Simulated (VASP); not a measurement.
# HoMoN2 (P4/mmm) in VASP: further runs

Runs on HoMoN2. Level: PBE. Tasks: single point.

All numbers are computed with VASP 6.6.1; they aren't measurements. Logs are shortened: lines on timing, memory, paths and dates and some standing lists are left out, and cuts for length are marked.

**1. The cell of the first run**

Symmetry: P4/mmm, No. 123, tetragonal system. Conventional cell: a = 4.010 Å, b = 4.010 Å, c = 3.275 Å, α = 90.00°, β = 90.00°, γ = 90.00°. Within 3.4 Å of Ho (site symmetry 4/mmm) lie 8 N at 2.59 Å and 8 Mo at 3.27 Å and 2 Ho at 3.28 Å. Within 2.7 Å of Mo (site symmetry 4/mmm) lie 4 N at 2.00 Å. N (site symmetry mmm) has 2 Mo at 2.00 Å and 4 Ho at 2.59 Å within 2.7 Å.

**2. Single point, PBE (13.17 Å³/atom)**

INCAR

```
ALGO     = Normal         # electronic algorithm
EDIFF    = 1E-6           # SCF threshold, eV
ENCUT    = 600            # plane-wave cutoff, eV
GGA      = PE             # functional
GGA_COMPAT= False        
ISIF     = 2              # what is computed and relaxed
ISMEAR   = 0              # smearing method
LASPH    = True           # aspherical terms in the spheres
LCHARG   = False          # write CHGCAR
LMAXMIX  = 6              # l up to which the mixer works
LREAL    = False          # projectors in reciprocal space
LWAVE    = False          # write WAVECAR
NBANDS   = 24             # bands
NELM     = 200            # most SCF steps
PREC     = Accurate       # precision mode
SIGMA    = 0.1            # smearing width, eV
```

KPOINTS

```
k-points
0
Gamma
  10 10 12
```

POSCAR

```
HoMoN2
1.0
    4.0098706567      0.0000000000      0.0000000000
    0.0000000000      4.0098706567      0.0000000000
    0.0000000000      0.0000000000      3.2753750609
Ho Mo N
1 1 2
Direct
    0.5000000000      0.5000000000      0.0000000000
    0.0000000000      0.0000000000      0.5000000000
    0.5000000000      0.0000000000      0.5000000000
    0.0000000000      0.5000000000      0.5000000000
```

Potentials or basis: VASP PAW PBE potentials, release 64 (Ho_3, Mo_sv, N), 4f in core.

On the command line:

```
$ cat potpaw_PBE.64/Ho_3/POTCAR potpaw_PBE.64/Mo_sv/POTCAR potpaw_PBE.64/N/POTCAR > POTCAR
$ mpirun -np 1 vasp_std > vasp.out
```

OUTCAR:

```text
EDIFF = 1E-6
   ENCUT = 600
   GGA = PE
   ISIF = 2
   ISMEAR = 0
   LASPH = True
   LREAL = False
   NELM = 200
   PREC = Accurate

 ion  position               nearest neighbor table
   1  0.500  0.500  0.000-   3 2.59   4 2.59   3 2.59   4 2.59   3 2.59   3 2.59   4 2.59   4 2.59
                             2 3.27   2 3.27   2 3.27   2 3.27   2 3.27   2 3.27   2 3.27   2 3.27
   2  0.000  0.000  0.500-   3 2.00   4 2.00   4 2.00   3 2.00   1 3.27   1 3.27   1 3.27   1 3.27
                             1 3.27   1 3.27   1 3.27   1 3.27
   3  0.500  0.000  0.500-   2 2.00   2 2.00   1 2.59   1 2.59   1 2.59   1 2.59
   4  0.000  0.500  0.500-   2 2.00   2 2.00   1 2.59   1 2.59   1 2.59   1 2.59

  LATTYP: Found a simple tetragonal cell.
 ALAT       =     4.0098706567
 C/A-ratio  =     0.8168281078

  Lattice vectors:

 A1 = (   4.0098706567,   0.0000000000,   0.0000000000)
 A2 = (   0.0000000000,   4.0098706567,   0.0000000000)
 A3 = (   0.0000000000,   0.0000000000,   3.2753750609)

Analysis of symmetry for initial positions (statically):
=====================================================================
 Subroutine PRICEL returns:
 Original cell was already a primitive cell.

 Routine SETGRP: Setting up the symmetry group for a
 simple tetragonal supercell.

 Subroutine GETGRP returns: Found 16 space group operations
 (whereof 16 operations were pure point group operations)
 out of a pool of 16 trial point group operations.

The static configuration has the point symmetry D_4h.

Analysis of symmetry for dynamics (positions and initial velocities):
=====================================================================
 Subroutine PRICEL returns:
 Original cell was already a primitive cell.

 Routine SETGRP: Setting up the symmetry group for a
 simple tetragonal supercell.

 Subroutine GETGRP returns: Found 16 space group operations
 (whereof 16 operations were pure point group operations)
 out of a pool of 16 trial point group operations.

The dynamic configuration has the point symmetry D_4h.

 Subroutine INISYM returns: Found 16 space group operations
 (whereof 16 operations are pure point group operations),
 and found     1 'primitive' translations

----------------------------------------------------------------------------------------

                                     Primitive cell

  volume of cell :      52.6650

[... 91 lines left out ...]
   NELM   =    200;   NELMIN=  2; NELMDL= -5     # of ELM steps
   EDIFF  = 0.1E-05   stopping-criterion for ELM
   LREAL  =      F    real-space projection
   EDIFFG = 0.1E-04   stopping-criterion for IOM
   NSW    =      0    number of steps for IOM
   IBRION =     -1    ionic relax: 0-MD 1-quasi-New 2-CG
   NFREE  =      0    steps in history (QN), initial steepest desc. (CG)
   ISIF   =      2    stress and relaxation
   ISYM   =      2    0-nonsym 1-usesym 2-fastsym
   POTIM  = 0.5000    time-step for ionic-motion
   TEBEG  =    0.0;   TEEND  =   0.0 temperature during run
   PSTRESS=    0.0 pullay stress
   NELECT =      33.0000    total number of electrons
   NUPDOWN=      -1.0000    fix difference up-down
   EMIN   =  10.00;   EMAX   =-10.00  energy-range for DOS
   EFERMI =   0.00;   METHOD = LEGACY
   ISMEAR =     0;   SIGMA  =   0.10  broadening in eV -4-tet -1-fermi 0-gaus
   EFERMI_NEDOS =   21; number of points for ismear=-14 and -15
   IALGO  =     38    algorithm
   IMIX   =      4    mixing-type and parameters
     AMIX     =   0.40;   BMIX     =  1.00
     AMIX_MAG =   1.60;   BMIX_MAG =  1.00
  volume/ion in A,a.u.               =      13.17        88.85
  Fermi-wavevector in a.u.,A,eV,Ry     =   1.400895  2.647308 26.701522  1.962507
  Thomas-Fermi vector in A             =   2.523810
   LORBIT       =      0    0 simple, 1 ext, 2 COOP (PROOUT), +10 PAW based schemes
   GGA     = PE    functional components
   LHFCALC =     F    Hartree Fock is set to
   AEXX    =    0.0000 exact exchange contribution
   IVDW    =     0    specifies the selected vdW correction
   LEPSILON=     F    determine dielectric tensor
   LRPA    =     F    only Hartree local field effects (RPA)
 non-spin polarized calculation
 Gauss-broadening in eV      SIGMA  =   0.10
  energy-cutoff  :      600.00
  volume of cell :       52.66
 maximum number of plane-waves:      1792
   NGX = 17   NGY = 17   NGZ = 13

 number of electron      33.0000008 magnetization

 Free energy of the ion-electron system (eV)
  ---------------------------------------------------
  ext. energy  EPLUGINS =         0.00000000
  ---------------------------------------------------
  free energy    TOTEN  =       -36.33175414 eV

  energy without entropy =      -36.32544144  energy(sigma->0) =      -36.32859779

 E-fermi :   7.5502     XC(G=0): -12.0888

 val. band max:        7.5486362631   @ k =   0.2000   0.1000   0.0833
 cond. band min:       7.5603821994   @ k =   0.2000   0.2000   0.3333
 fundamental gap:      0.0117459363
 Fermi energy:         7.5502334611

 k-point     1 :       0.0000    0.0000    0.0000
  band No.  band energies     occupation
      1     -54.0217      2.00000
      2     -28.2970      2.00000
      3     -28.2970      2.00000
      4     -27.8198      2.00000
      5     -16.4479      2.00000
      6     -16.4479      2.00000
[... 637 lines left out ...]
     23      12.3997      0.00000
     24      12.4918      0.00000

 [... further k-points ...]

------------------------ aborting loop because EDIFF is reached ----------------------------------------

  FORCE on cell =-STRESS in cart. coord.  units (eV):
  Direction    XX          YY          ZZ          XY          YZ          ZX
  --------------------------------------------------------------------------------------
  -------------------------------------------------------------------------------------
  Total       -1.5512638     -1.5512638     -1.6082203      0.0000000      0.0000000      0.0000000
  in kB      -47.1926609    -47.1926609    -48.9253964      0.0000000      0.0000000      0.0000000
  external PRESSURE =     -47.7702394 kB  Pullay stress =       0.0000000 kB

 VOLUME and BASIS-vectors are now :
 -----------------------------------------------------------------------------
  energy-cutoff  :      600.00
  volume of cell :       52.66
      direct lattice vectors                 reciprocal lattice vectors
     4.009870657  0.000000000  0.000000000     0.249384603  0.000000000  0.000000000
     0.000000000  4.009870657  0.000000000     0.000000000  0.249384603  0.000000000
     0.000000000  0.000000000  3.275375061     0.000000000  0.000000000  0.305308547

 POSITION                                       TOTAL-FORCE (eV/Angst)
 -----------------------------------------------------------------------------------
      2.00494      2.00494      0.00000         0.000000      0.000000      0.000000
      0.00000      0.00000      1.63769         0.000000      0.000000      0.000000
      2.00494      0.00000      1.63769         0.000000      0.000000      0.000000
      0.00000      2.00494      1.63769         0.000000      0.000000      0.000000
 -----------------------------------------------------------------------------------
    total drift:                                0.000000     -0.000000     -0.000000

  FREE ENERGIE OF THE ION-ELECTRON SYSTEM (eV)
  ---------------------------------------------------
  free  energy   TOTEN  =       -36.3317541358 eV

  energy  without entropy=      -36.3254414447  energy(sigma->0) =      -36.32859779
```

OSZICAR:

```text
N       E                     dE             d eps       ncg     rms          rms(c)
DAV:   1     0.318887059380E+03    0.31889E+03   -0.18163E+04  8184   0.156E+03
DAV:   2    -0.212110215503E+02   -0.34010E+03   -0.32127E+03 10592   0.491E+02
DAV:   3    -0.422105934513E+02   -0.21000E+02   -0.20477E+02 11080   0.116E+02
DAV:   4    -0.426193015334E+02   -0.40871E+00   -0.40117E+00  9528   0.129E+01
DAV:   5    -0.426275731452E+02   -0.82716E-02   -0.82486E-02  9736   0.189E+00    0.415E+01
DAV:   6    -0.372301211046E+02    0.53975E+01   -0.35414E+01  9608   0.382E+01    0.165E+01
DAV:   7    -0.364872975413E+02    0.74282E+00   -0.71616E+00  9648   0.209E+01    0.153E+01
DAV:   8    -0.363347173826E+02    0.15258E+00   -0.81941E-01  9184   0.718E+00    0.336E+00
DAV:   9    -0.363338471972E+02    0.87019E-03   -0.37569E-02 11064   0.155E+00    0.108E+00
DAV:  10    -0.363326710543E+02    0.11761E-02   -0.16053E-02  9192   0.994E-01    0.385E-01
DAV:  11    -0.363317497220E+02    0.92133E-03   -0.26005E-03  9344   0.436E-01    0.537E-02
DAV:  12    -0.363317555440E+02   -0.58220E-05   -0.10671E-04 10328   0.763E-02    0.125E-02
DAV:  13    -0.363317543508E+02    0.11932E-05   -0.35933E-06  8816   0.165E-02    0.435E-03
DAV:  14    -0.363317541358E+02    0.21498E-06   -0.51934E-07  5800   0.743E-03
   1 F= -.36331754E+02 E0= -.36328598E+02  d E =-.631269E-02
```

Wall time 4.3 min (1 thread of AMD EPYC 7R43 (Zen 3), shared host); peak memory 0.32 GiB.

What came out:

| Quantity | Value |
| --- | --- |
| Free energy | -36.3318 eV |
| Pressure | -4.8 GPa |
| Band gap on the k mesh | zero (an odd number of electrons rules out a gap without spin polarisation) |

Stress tensor (GPa, compression positive):
```
-4.72  0.00  0.00
 0.00 -4.72  0.00
 0.00  0.00 -4.89
```

Levels at points of the mesh, in eV from the Fermi level:
| k point | band 13 | band 14 | band 15 | band 16 | band 17 | band 18 | band 19 | band 20 |
| --- | --- | --- | --- | --- | --- | --- | --- | --- |
| (0.00, 0.00, 0.00) | -2.30 | -1.89 | -1.64 | -1.42 | -1.42 | -0.33 | -0.33 | 0.44 |
| (0.50, 0.00, 0.00) | -3.55 | -2.93 | -2.93 | -2.73 | -0.04 | 1.22 | 2.23 | 2.89 |
| (0.50, 0.50, 0.00) | -4.23 | -4.23 | -3.03 | -1.74 | 1.16 | 2.71 | 2.71 | 4.48 |
| (0.00, 0.00, 0.50) | -4.45 | -1.58 | -1.58 | -1.41 | -1.41 | -1.08 | 2.10 | 3.44 |
| (0.50, 0.00, 0.50) | -3.78 | -2.80 | -2.31 | -2.15 | 1.57 | 1.95 | 2.00 | 3.78 |
| (0.50, 0.50, 0.50) | -5.17 | -5.17 | -0.91 | -0.39 | 2.23 | 2.23 | 3.05 | 3.24 |

Caveat: the cell stands under tension; spin-orbit coupling is left out, which moves the levels of the heavy elements; the 4f electrons are frozen in the core, so they carry no moment and show no levels; an odd number of electrons without spin polarisation forces a metal; a magnetic or distorted state may lie lower; the run has no spin polarisation. With open d or f shells a metallic result of PBE can be an artefact of self-interaction; +U or a hybrid may open a gap.

**3. Single point, PBE (13.55 Å³/atom)**

This run uses another cell than the first one, of 13.55 Å³/atom.

INCAR

```
PREC     = Accurate       # precision mode
ENCUT    = 600            # plane-wave cutoff, eV
EDIFF    = 1E-6           # SCF threshold, eV
ISMEAR   = 0              # smearing method
SIGMA    = 0.1            # smearing width, eV
LREAL    = F              # projectors in reciprocal space
LASPH    = T              # aspherical terms in the spheres
NELM     = 200            # most SCF steps
ALGO     = Normal         # electronic algorithm
ISIF     = 2              # what is computed and relaxed
LWAVE    = F              # write WAVECAR
LCHARG   = F              # write CHGCAR
GGA      = PE             # functional
NBANDS   = 24             # bands
GGA_COMPAT= F            
LMAXMIX  = 6              # l up to which the mixer works
```

KPOINTS

```
regular mesh
0
Gamma
  10 10 12
```

POSCAR

```
HoMoN2
1.0
    4.0298709550      0.0000000000      0.0000000000
    0.0000000000      4.0298709550      0.0000000000
    0.0000000000      0.0000000000      3.3373989743
Ho Mo N
1 1 2
Direct
    0.5000000000      0.5000000000      0.0000000000
    0.0000000000      0.0000000000      0.5000000000
    0.5000000000      0.0000000000      0.5000000000
    0.0000000000      0.5000000000      0.5000000000
```

Potentials or basis: VASP PAW PBE potentials, release 64 (Ho_3, Mo_sv, N), 4f in core.

On the command line:

```
$ cat potpaw_PBE.64/Ho_3/POTCAR potpaw_PBE.64/Mo_sv/POTCAR potpaw_PBE.64/N/POTCAR > POTCAR
$ mpirun -np 1 vasp_std > vasp.out
```

Run time: 4 min. Hardware: 1 thread of AMD EPYC 7R43 (Zen 3), shared host; peak memory 0.33 GiB.

The run converged. Its results:

- Free energy: -36.2666 eV
- Pressure: -9.1 GPa
- Band gap on the k mesh: zero (an odd number of electrons rules out a gap without spin polarisation)

Stress tensor (GPa, compression positive):
```
-9.01  0.00  0.00
 0.00 -9.01  0.00
 0.00  0.00 -9.16
```

Levels at points of the mesh, in eV from the Fermi level:
```tsv
k point	band 12	band 13	band 14	band 15	band 16	band 17	band 18	band 19	band 20	band 21
(0.00, 0.00, 0.00)	-3.42	-2.34	-1.78	-1.64	-1.38	-1.38	-0.37	-0.37	0.54	2.27
(0.50, 0.00, 0.00)	-4.45	-3.55	-2.93	-2.86	-2.62	-0.08	1.25	2.21	2.81	3.25
(0.50, 0.50, 0.00)	-6.34	-4.21	-4.21	-2.92	-1.61	1.23	2.63	2.63	4.44	5.60
(0.00, 0.00, 0.50)	-4.78	-4.29	-1.49	-1.49	-1.38	-1.38	-1.04	1.92	3.35	3.58
(0.50, 0.00, 0.50)	-5.62	-3.71	-2.77	-2.20	-2.14	1.59	1.80	1.99	3.69	4.75
(0.50, 0.50, 0.50)	-5.86	-5.06	-5.06	-0.84	-0.40	2.23	2.23	2.81	3.16	3.70
```

Caveat: the cell stands under tension; spin-orbit coupling is left out, which moves the levels of the heavy elements; the 4f electrons are frozen in the core, so they carry no moment and show no levels; an odd number of electrons without spin polarisation forces a metal; a magnetic or distorted state may lie lower; the run has no spin polarisation. With open d or f shells a metallic result of PBE can be an artefact of self-interaction; +U or a hybrid may open a gap.

The gap in the log of VASP goes by the Fermi energy; the results here count the filled bands.